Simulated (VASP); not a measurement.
# Re9C8 (an interface model) in VASP: notebook

Runs on Re9C8 (an interface model). Level: PBEsol+D4. Tasks: single point.

Program: VASP 6.6.1. These are calculated values, not measurements. Logs are shortened: lines on timing, memory, paths and dates and some standing lists are left out, and cuts for length are marked.

**1. The cell of the first run**

The cell holds layers of an interface, 17 atoms: a = 4.914 Å, b = 4.914 Å, c = 29.322 Å, α = 90.00°, β = 90.00°, γ = 120.00°.

**2. Single point, PBEsol+D4**

INCAR reads:

```
SYSTEM = Re9C8
PREC     = Accurate       ! precision mode
ENCUT    = 520            ! plane-wave cutoff, eV
EDIFF    = 1E-6           ! SCF threshold, eV
ISMEAR   = 1              ! smearing method
SIGMA    = 0.1            ! smearing width, eV
LREAL    = .FALSE.        ! projectors in reciprocal space
LASPH    = .TRUE.         ! aspherical terms in the spheres
NELM     = 120            ! most SCF steps
ALGO     = Normal         ! electronic algorithm
ISIF     = 2              ! what is computed and relaxed
LWAVE    = .FALSE.        ! write WAVECAR
LCHARG   = .TRUE.         ! write CHGCAR
LDIPOL   = .TRUE.       
IDIPOL   = 3            
DIPOL    = 0.5 0.5 0.515
GGA      = PS             ! functional
IVDW     = 13             ! dispersion correction
LELF     = .TRUE.         ! ELF
LVHAR    = .TRUE.       
LVACPOTAV= .TRUE.       
NBANDS   = 62             ! bands
GGA_COMPAT= .FALSE.      
NELMDL   = -8
```

KPOINTS reads:

```
regular mesh
0
G
  6 6 1
  0 0 0
```

POSCAR reads:

```
Re9C8
1.0
    4.9137360254      0.0000000000      0.0000000000
   -2.4568680127      4.2554202255      0.0000000000
    0.0000000000      0.0000000000     29.3219827856
Re C
9 8
Direct
    0.6666666667      0.6666666667      0.3751451626
    0.3333333333      1.0000000000      0.3751451626
    0.0000000000      0.3333333333      0.3751451626
    0.3299818813      0.3333333333      0.4451433045
    0.0000000000      0.6633152146      0.4451433045
    0.6700181187      1.0033514521      0.4451433045
    0.6666666667      0.6666666667      0.5133700781
    0.3333333333      1.0000000000      0.5133700781
    0.0000000000      0.3333333333      0.5306188330
    0.1661688735      0.6653452821      0.5940856194
    0.1658430754      0.1671644599      0.5940856194
    0.6666666667      0.6666666667      0.5901752274
    0.6679880512      0.1674902580      0.5940856194
    0.3320119488      0.4995022068      0.5940856194
    0.3333333333      1.0000000000      0.5901752274
    0.8338311265      0.4991764087      0.5940856194
    0.8341569246      1.0013213845      0.5940856194
```

Potentials or basis: VASP PAW PBE potentials, release 64 (Re, C).

The run is started by

```bash
cat potpaw_PBE.64/Re/POTCAR potpaw_PBE.64/C/POTCAR > POTCAR
mpirun -np 1 vasp_std > vasp.out
```

OUTCAR:

```text
SYSTEM = Re9C8
   PREC = Accurate
   ENCUT = 520
   EDIFF = 1E-6
   ISMEAR = 1
   LREAL = .FALSE.
   LASPH = .TRUE.
   NELM = 120
   ISIF = 2
   GGA = PS
   IVDW = 13
   NELMDL = -8

 ion  position               nearest neighbor table
   1  0.667  0.667  0.375-   5 2.63   4 2.63   6 2.63   2 2.84   3 2.84   3 2.84   2 2.84   3 2.84
                             2 2.84
   2  0.333  0.000  0.375-   4 2.63   6 2.63   5 2.63   3 2.84   1 2.84   1 2.84   3 2.84   3 2.84
                             1 2.84
   3  0.000  0.333  0.375-   6 2.62   4 2.62   5 2.62   2 2.84   1 2.84   1 2.84   1 2.84   2 2.84
                             2 2.84
   4  0.330  0.333  0.445-   8 2.59   7 2.59   3 2.62   2 2.63   1 2.63   5 2.81   6 2.81   6 2.85
                             5 2.85   5 2.85   6 2.85   9 2.99
   5  0.000  0.663  0.445-   7 2.59   8 2.59   3 2.62   1 2.63   2 2.63   6 2.81   4 2.81   4 2.85
                             6 2.85   4 2.85   6 2.85   9 2.99
   6  0.670  0.003  0.445-   8 2.59   7 2.59   3 2.62   2 2.63   1 2.63   5 2.81   4 2.81   4 2.85
                             5 2.85   5 2.85   4 2.85   9 2.99
   7  0.667  0.667  0.513-  12 2.25   5 2.59   4 2.59   6 2.59   8 2.84   8 2.84   8 2.84   9 2.88
                             9 2.88   9 2.88
   8  0.333  0.000  0.513-  15 2.25   4 2.59   6 2.59   5 2.59   7 2.84   7 2.84   7 2.84   9 2.88
                             9 2.88   9 2.88
   9  0.000  0.333  0.531-  11 2.34  13 2.34  14 2.34  17 2.34  10 2.34  16 2.34   8 2.88   7 2.88
                             8 2.88   7 2.88   7 2.88   8 2.88   6 2.99   4 2.99   5 2.99
  10  0.166  0.665  0.594-  14 1.41  16 1.41  15 1.43   9 2.34
  11  0.166  0.167  0.594-  17 1.41  14 1.41  15 1.43   9 2.34
  12  0.667  0.667  0.590-  16 1.43  17 1.43  14 1.43   7 2.25
  13  0.668  0.167  0.594-  16 1.41  17 1.41  15 1.43   9 2.34
  14  0.332  0.500  0.594-  10 1.41  11 1.41  12 1.43   9 2.34
  15  0.333  0.000  0.590-  11 1.43  13 1.43  10 1.43   8 2.25
  16  0.834  0.499  0.594-  13 1.41  10 1.41  12 1.43   9 2.34
  17  0.834  0.001  0.594-  11 1.41  13 1.41  12 1.43   9 2.34

  LATTYP: Found a hexagonal cell.
 ALAT       =     4.9137360254
 C/A-ratio  =     5.9673500233

  Lattice vectors:

 A1 = (   4.9137360254,   0.0000000000,   0.0000000000)
 A2 = (  -2.4568680127,   4.2554202255,   0.0000000000)
 A3 = (   0.0000000000,   0.0000000000,  29.3219827856)

Analysis of symmetry for initial positions (statically):
=====================================================================
 Subroutine PRICEL returns:
 Original cell was already a primitive cell.

 Routine SETGRP: Setting up the symmetry group for a
 hexagonal supercell.

 Subroutine GETGRP returns: Found  6 space group operations
 (whereof  2 operations were pure point group operations)
 out of a pool of 24 trial point group operations.

The static configuration has the point symmetry C_1h.
 The point group associated with its full space group is C_3v.

Analysis of symmetry for dynamics (positions and initial velocities):
=====================================================================
 Subroutine PRICEL returns:
 Original cell was already a primitive cell.

 Routine SETGRP: Setting up the symmetry group for a
 hexagonal supercell.

 Subroutine GETGRP returns: Found  6 space group operations
 (whereof  2 operations were pure point group operations)
 out of a pool of 24 trial point group operations.

The dynamic configuration has the point symmetry C_1h.
 The point group associated with its full space group is C_3v.

 Subroutine INISYM returns: Found  6 space group operations
 (whereof  2 operations are pure point group operations),
 and found     1 'primitive' translations

----------------------------------------------------------------------------------------

                                     Primitive cell

  volume of cell :     613.1230

  direct lattice vectors                    reciprocal lattice vectors
     4.913736025  0.000000000  0.000000000     0.203511136  0.117497209  0.000000000
    -2.456868013  4.255420225  0.000000000     0.000000000  0.234994418  0.000000000
     0.000000000  0.000000000 29.321982786     0.000000000  0.000000000  0.034104106

  length of vectors
     4.913736025  4.913736025 29.321982786     0.234994418  0.234994418  0.034104106

  position of ions in fractional coordinates (direct lattice)
     0.666666667  0.666666667  0.375145163
     0.333333333  0.000000000  0.375145163
     1.000000000  0.333333333  0.375145163
     0.329981881  0.333333333  0.445143305
     1.000000000  0.663315215  0.445143305
[... 46 lines left out ...]
     0.000000000  0.000000000  0.034104106     0.000000000  0.000000000  1.000000000

  Length of vectors
     0.039165736  0.039165736  0.034104106

  Shift w.r.t. Gamma in fractional coordinates (k-lattice)
     0.000000000  0.000000000  0.000000000

 Subroutine IBZKPT returns following result:
 ===========================================

 Found      7 irreducible k-points:

 Following reciprocal coordinates:
            Coordinates               Weight
  0.000000  0.000000  0.000000      1.000000
  0.166667 -0.000000  0.000000      6.000000
  0.333333  0.000000  0.000000      6.000000
  0.500000 -0.000000  0.000000      3.000000
  0.166667  0.166667  0.000000      6.000000
  0.333333  0.166667  0.000000     12.000000
  0.333333  0.333333  0.000000      2.000000
   k-points           NKPTS =      7   k-points in BZ     NKDIM =      7   number of bands    NBANDS=     62
   number of dos      NEDOS =    301   number of ions     NIONS =     17
   total plane-waves  NPLWV = 358400
   dimension x,y,z NGX =    40 NGY =   40 NGZ =  224
   dimension x,y,z NGXF=    80 NGYF=   80 NGZF=  448
   ions per type =               9   8
   NGX,Y,Z   is equivalent  to a cutoff of  13.53, 13.53, 12.70 a.u.
   NGXF,Y,Z  is equivalent  to a cutoff of  27.07, 27.07, 25.40 a.u.
 SYSTEM =  Re9C8
   PREC   = accura    normal or accurate (medium, high low for compatibility)
   ISTART =      0    job   : 0-new  1-cont  2-samecut
   ICHARG =      2    charge: 1-file 2-atom 10-const
   ISPIN  =      1    spin polarized calculation?
   LNONCOLLINEAR =      F non collinear calculations
   LSORBIT =      F    spin-orbit coupling
   LASPH  =      T    aspherical Exc in radial PAW
   ENCUT  =  520.0 eV  38.22 Ry    6.18 a.u.   9.14  9.14 54.52*2*pi/ulx,y,z
   NELM   =    120;   NELMIN=  2; NELMDL= -8     # of ELM steps
   EDIFF  = 0.1E-05   stopping-criterion for ELM
   LREAL  =      F    real-space projection
   EDIFFG = 0.1E-04   stopping-criterion for IOM
   NSW    =      0    number of steps for IOM
   IBRION =     -1    ionic relax: 0-MD 1-quasi-New 2-CG
   NFREE  =      0    steps in history (QN), initial steepest desc. (CG)
   ISIF   =      2    stress and relaxation
   ISYM   =      2    0-nonsym 1-usesym 2-fastsym
   POTIM  = 0.5000    time-step for ionic-motion
   TEBEG  =    0.0;   TEEND  =   0.0 temperature during run
   PSTRESS=    0.0 pullay stress
   NELECT =      95.0000    total number of electrons
   NUPDOWN=      -1.0000    fix difference up-down
   EMIN   =  10.00;   EMAX   =-10.00  energy-range for DOS
   EFERMI =   0.00;   METHOD = LEGACY
   ISMEAR =     1;   SIGMA  =   0.10  broadening in eV -4-tet -1-fermi 0-gaus
   EFERMI_NEDOS =   21; number of points for ismear=-14 and -15
   IALGO  =     38    algorithm
   IMIX   =      4    mixing-type and parameters
     AMIX     =   0.40;   BMIX     =  1.00
     AMIX_MAG =   1.60;   BMIX_MAG =  1.00
  volume/ion in A,a.u.               =      36.07       243.39
  Fermi-wavevector in a.u.,A,eV,Ry     =   0.879293  1.661622 10.519423  0.773156
  Thomas-Fermi vector in A             =   1.999496
   LORBIT       =      0    0 simple, 1 ext, 2 COOP (PROOUT), +10 PAW based schemes
   GGA     = PS    functional components
   LHFCALC =     F    Hartree Fock is set to
   AEXX    =    0.0000 exact exchange contribution
   IVDW    =    13    specifies the selected vdW correction
   LEPSILON=     F    determine dielectric tensor
   LRPA    =     F    only Hartree local field effects (RPA)
 non-spin polarized calculation
 Methfessel and Paxton  Order N= 1 SIGMA  =   0.10
  energy-cutoff  :      520.00
  volume of cell :      613.12
 maximum number of plane-waves:     16562
 NGX is ok and might be reduce to    40
   NGX = 19   NGY = 19   NGZ =109

 dipolmoment           0.000000      0.000000      0.857783 electrons x Angstroem

 number of electron      95.0000001 magnetization

 dipolmoment           0.000000      0.000000     -0.186471 electrons x Angstroem

 Free energy of the ion-electron system (eV)
  ---------------------------------------------------
  ext. energy  EPLUGINS =         0.00000000
  ---------------------------------------------------
  free energy    TOTEN  =      -189.43927724 eV

  energy without entropy =     -189.44105609  energy(sigma->0) =     -189.43987019

 E-fermi :  -0.1642     XC(G=0):  -4.6125

 val. band max:       -0.1810427134   @ k =   0.3333   0.0000   0.0000
 cond. band min:      -0.1211470489   @ k =   0.3333   0.0000   0.0000
 fundamental gap:      0.0598956645
 Fermi energy:        -0.1641851109

 k-point     1 :       0.0000    0.0000    0.0000
  band No.  band energies     occupation
      1     -21.5152      2.00000
      2     -16.3955      2.00000
      3     -16.3955      2.00000
      4     -15.7607      2.00000
      5     -15.4842      2.00000
      6     -15.0335      2.00000
[... 423 lines left out ...]
     58       2.0268      0.00000
     59       2.0270      0.00000
 [bands above 59 left out]

------------------------ aborting loop because EDIFF is reached ----------------------------------------

  DFT-D4 for vdW energy calculation

  Edisp (eV):   -3.27869

  FORCE on cell =-STRESS in cart. coord.  units (eV):
  Direction    XX          YY          ZZ          XY          YZ          ZX
  --------------------------------------------------------------------------------------
  -------------------------------------------------------------------------------------
  Total     -12.47601   -12.47601    -0.20206     0.00000     0.00000    -0.00000
  in kB     -32.60157   -32.60157    -0.52801     0.00000     0.00000    -0.00000
  external pressure =      -21.91 kB  Pullay stress =        0.00 kB

 VOLUME and BASIS-vectors are now :
 -----------------------------------------------------------------------------
  energy-cutoff  :      520.00
  volume of cell :      613.12
      direct lattice vectors                 reciprocal lattice vectors
     4.913736025  0.000000000  0.000000000     0.203511136  0.117497209  0.000000000
    -2.456868013  4.255420225  0.000000000     0.000000000  0.234994418  0.000000000
     0.000000000  0.000000000 29.321982786     0.000000000  0.000000000  0.034104106

 POSITION                                       TOTAL-FORCE (eV/Angst)
 -----------------------------------------------------------------------------------
      1.63791      2.83695     11.00000         0.000000      0.000000      0.242254
      1.63791      0.00000     11.00000         0.000000      0.000000      0.242254
     -0.81896      1.41847     11.00000         0.000000      0.000000     -0.340549
      0.80249      1.41847     13.05248         0.013670      0.000000     -0.005449
     -1.62968      2.82268     13.05248        -0.006835      0.011839     -0.005449
      3.28406      0.01426     13.05248        -0.006835     -0.011839     -0.005449
[... 9 lines left out ...]
      2.87082      2.12421     17.41977        -0.030287      0.016941      0.022566
      4.09558      0.00562     17.41977         0.000473     -0.034700      0.022566
 -----------------------------------------------------------------------------------
    total drift:                               -0.000020      0.000047      0.000260

  FREE ENERGIE OF THE ION-ELECTRON SYSTEM (eV)
  ---------------------------------------------------
  free  energy   TOTEN  =      -192.7179649045 eV

  energy  without entropy=     -192.7197437599  energy(sigma->0) =     -192.71855786

 vacuum level on the upper side and lower side of the slab         2.924         4.538
```

Run time: 29 min. Hardware: 1 thread of Intel Xeon Platinum 8488C (Sapphire Rapids), shared host; peak memory 0.77 GiB.

What came out:

* Free energy: -192.7180 eV
* Largest force: 0.341 eV/Å
* Band gap on the k mesh: zero (an odd number of electrons rules out a gap without spin polarisation)
* Dispersion energy per atom: -0.193 eV

Forces in eV/Å, atoms in the order of the input:
```
Re   0.000  0.000  0.242
Re   0.000  0.000  0.242
Re   0.000  0.000 -0.341
Re   0.014  0.000 -0.005
Re  -0.007  0.012 -0.005
Re  -0.007 -0.012 -0.005
Re   0.000  0.000 -0.137
Re   0.000  0.000 -0.137
Re   0.000  0.000 -0.092
C    0.000  0.035  0.023
C    0.030 -0.018  0.023
C    0.000  0.000  0.051
C   -0.030 -0.017  0.023
C    0.030  0.018  0.023
C    0.000  0.000  0.051
C   -0.030  0.017  0.023
C    0.000 -0.035  0.023
```

Caveat: the PAW data sets were made with another functional, which shifts forces and pressure a little; spin-orbit coupling is left out, which moves the levels of the heavy elements.

**3. Single point, PBEsol+D4**

INCAR reads:

```
SYSTEM = Re9C8
PREC = Accurate
ENCUT = 520
EDIFF = 1E-6
ISMEAR = 1
SIGMA = 0.1
LREAL = .False.
LASPH = .True.
NELM = 120
ALGO = Normal
ISIF = 2
LWAVE = .False.
LCHARG = .False.
LDIPOL = .True.
IDIPOL = 3
DIPOL = 0.5 0.5 0.515
GGA = PS
IVDW = 13
NBANDS = 62
GGA_COMPAT = .False.
NELMDL = -8
```

KPOINTS reads:

```
regular mesh
0
Gamma
  9 9 1
  0 0 0
```

POSCAR reads:

```
Re9C8
1.0
    4.9137360254      0.0000000000      0.0000000000
   -2.4568680127      4.2554202255      0.0000000000
    0.0000000000      0.0000000000     29.3219827856
Re C
9 8
Direct
    0.6666666667      0.6666666667      0.3751451626
    0.3333333333      1.0000000000      0.3751451626
    0.0000000000      0.3333333333      0.3751451626
    0.3297197012      0.3333333333      0.4451019249
    0.0000000000      0.6630530345      0.4451019249
    0.6702802988      1.0036136321      0.4451019249
    0.6666666667      0.6666666667      0.5133112016
    0.3333333333      1.0000000000      0.5133112016
    0.0000000000      0.3333333333      0.5302765326
    0.1661854081      0.6653405800      0.5939336516
    0.1658218385      0.1671479252      0.5939336516
    0.6666666667      0.6666666667      0.5900778078
    0.6679927534      0.1675114948      0.5939336516
    0.3320072466      0.4995187415      0.5939336516
    0.3333333333      1.0000000000      0.5900778078
    0.8338145919      0.4991551718      0.5939336516
    0.8341781615      1.0013260867      0.5939336516
```

Potentials or basis: VASP PAW PBE potentials, release 64 (Re, C).

The run is started by

```bash
cat potpaw_PBE.64/Re/POTCAR potpaw_PBE.64/C/POTCAR > POTCAR
mpirun -np 1 vasp_std > vasp.out
```

It took 43 min on 1 thread of Intel Xeon Platinum 8488C (Sapphire Rapids), shared host; peak memory 0.93 GiB.

It converged, with:

```
Free energy                : -192.7203 eV
Largest force              : 0.381 eV/Å
Band gap on the k mesh     : zero (an odd number of electrons rules out a gap without spin polarisation)
Dispersion energy per atom : -0.193 eV
```

Forces in eV/Å, atoms in the order of the input:
```
Re   0.000  0.000  0.280
Re   0.000  0.000  0.280
Re   0.000  0.000 -0.381
Re   0.018  0.000 -0.015
Re  -0.009  0.016 -0.015
Re  -0.009 -0.016 -0.015
Re   0.000  0.000 -0.142
Re   0.000  0.000 -0.142
Re   0.000  0.000 -0.104
C    0.005  0.038  0.021
C    0.030 -0.023  0.021
C    0.000  0.000  0.064
C   -0.035 -0.015  0.021
C    0.030  0.023  0.021
C    0.000  0.000  0.064
C   -0.035  0.015  0.021
C    0.005 -0.038  0.021
```

Levels at points of the mesh, in eV from the Fermi level:
```tsv
k point	band 46	band 47	band 48	band 49	band 50	band 51
(0.00, 0.00, 0.00)	-1.07	-0.22	-0.22	0.30	0.43	0.43
```

Caveat: the PAW data sets were made with another functional, which shifts forces and pressure a little; spin-orbit coupling is left out, which moves the levels of the heavy elements.

The gap in the log of VASP goes by the Fermi energy; the results here count the filled bands.